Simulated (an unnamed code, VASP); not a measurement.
# AgBi2 in VASP and in the unnamed code

```xyz
6
Lattice="0.0000 4.5793 4.5793 4.5793 0.0000 4.5793 4.5793 4.5793 0.0000" Properties=species:S:1:pos:R:3 pbc="T T T"
Ag    4.5793    4.5793    4.5793
Ag    6.8689    6.8689    6.8689
Bi    1.1448    1.1448    1.1448
Bi    1.1448    3.4345    3.4345
Bi    3.4345    3.4345    1.1448
Bi    3.4345    1.1448    3.4345
```

Alike in both runs: functional PBE; k mesh 8 × 8 × 8; occupations gaussian, width 0.1 eV; no spin polarisation.

The unnamed code relaxed the structure, and its values are those at the end. VASP's run is a single point on that final structure, the one shown.

|  | VASP | unnamed code |
| --- | --- | --- |
| version | VASP 6.6.1 | unnamed code |
| potentials or method | VASP PAW PBE potentials, release 64 (Ag, Bi_d) | scalar-relativistic, plane waves, PAW |
| plane-wave cutoff (eV) | 520 | 420 |
| valence electrons in the cell | 82 | 98 |

|  | VASP | unnamed code | unnamed code less VASP |
| --- | --- | --- | --- |
| gap on the k mesh at the Fermi level (eV) | none | none | - |
| pressure (GPa) | 0.0 | 0.0 | +0.06 |

A gap of «none» marks a metal or a gap that the smearing closes. With one functional, cell and mesh, what is left measures potentials, basis and numerics. VASP's potentials hold 82 valence electrons a cell and the unnamed code's 98, so a difference there can come from the potentials and not from the codes.

Neither program's run includes spin-orbit coupling.

Cost of the runs:

- unnamed code: 87 s of wall time on 1 thread of an Arm Neoverse V1, started by `dft run input.yaml --threads 1 --pin off --max-ram 2560MiB --backend cpu --events-out ev --progress --plain --runs-dir out`.

Each time is that of a single run on a host shared with other jobs, which can slow it. The unnamed code's time covers its whole relaxation, of 3 steps. The unnamed code was a development build.
